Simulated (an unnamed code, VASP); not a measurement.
## AgBr in VASP and in the unnamed code

File INCAR:

```
  PREC = Accurate
  ENCUT = 500
  EDIFF = 1E-6
  ISMEAR = -1
  SIGMA = 0.05
  LREAL = F
  LASPH = T
  NELM = 120
  ALGO = Normal
  ISIF = 2
  LWAVE = F
  LCHARG = F
  GGA = B5
  ALDAX = 1.0
  AGGAX = 1.0
  AGGAC = 1.0
  ALDAC = 0.0
  IVDW = 13
  VDW_S6 = 1.0
  VDW_S8 = 2.34076671
  VDW_A1 = 0.44488865
  VDW_A2 = 4.0933009
  NBANDS = 16
  GGA_COMPAT = F
```

Contents of KPOINTS:

```
regular mesh
0
Gamma
  8 8 8
```

POSCAR

```
AgBr
1.0
    0.0000000000      2.9079194629      2.9079194629
    2.9079194629      0.0000000000      2.9079194629
    2.9079194629      2.9079194629      0.0000000000
Ag Br
1 1
Direct
    0.0000000000      0.0000000000      0.0000000000
    0.5000000000      0.5000000000      0.5000000000
```

File input.yaml:

```yaml
crystal:
  lattice:
    - [0.0, 2.9079194629, 2.9079194629]
    - [2.9079194629, 0.0, 2.9079194629]
    - [2.9079194629, 2.9079194629, 0.0]
  atoms:
    - { symbol: Ag, position: [0.0, 0.0, 0.0] }
    - { symbol: Br, position: [0.5, 0.5, 0.5] }
hamiltonian:
  xc: blyp
  pseudopotentials: { kind: paw }
  dispersion: d4
kpoints:
  mp_grid: { grid: [8, 8, 8] }
scf:
  occupations: { method: fermi_dirac, width: 0.05 }
output:
  forces: true
  stress: true
  eigenvalues: true
```

Alike in both runs: task single point; functional BLYP; dispersion D4; k mesh 8 × 8 × 8; occupations fermi-dirac, width 0.05 eV; no spin polarisation.

|  | VASP | unnamed code |
| --- | --- | --- |
| version | VASP 6.6.1 | unnamed code |
| potentials or method | VASP PAW PBE potentials, release 64 (Ag, Br) | unnamed-code PAW |
| plane-wave cutoff (eV) | 500 | 420 |
| valence electrons in the cell | 18 | 26 |

VASP gave:

| Item | Value |
| --- | --- |
| gap on the k mesh at the Fermi level (eV) | 0.75 |
| least direct gap on the mesh (eV) | 2.51 |
| pressure (GPa) | -0.6 |

**Question.** What did the unnamed code give for the same quantities?

**Answer.** gap on the k mesh at the Fermi level (eV): 0.72; least direct gap on the mesh (eV): 2.48; pressure (GPa): -0.6.

VASP's potentials were made for PBE, not for BLYP. VASP's potentials hold 18 valence electrons a cell and the unnamed code's 26, so a difference there can come from the potentials and not from the codes.

Time and hardware:

|  | VASP | unnamed code |
| --- | --- | --- |
| wall time | not given | 0.78 s |
| run on | 1 core | 2 threads |
| processor | Intel Xeon 8259CL | AMD EPYC 7B13 (Zen 3) |
| launch command | `mpirun -np 1 vasp_std > vasp.out` | `dft run input.yaml --threads 2 --pin off --max-ram 5120MiB --backend cpu --events-out ev --progress --plain --runs-dir out` |

Each time is that of a single run on a host shared with other jobs, which can slow it. A time includes anything else that the run computed. The unnamed code was a development build. These times show the scale of the cost.
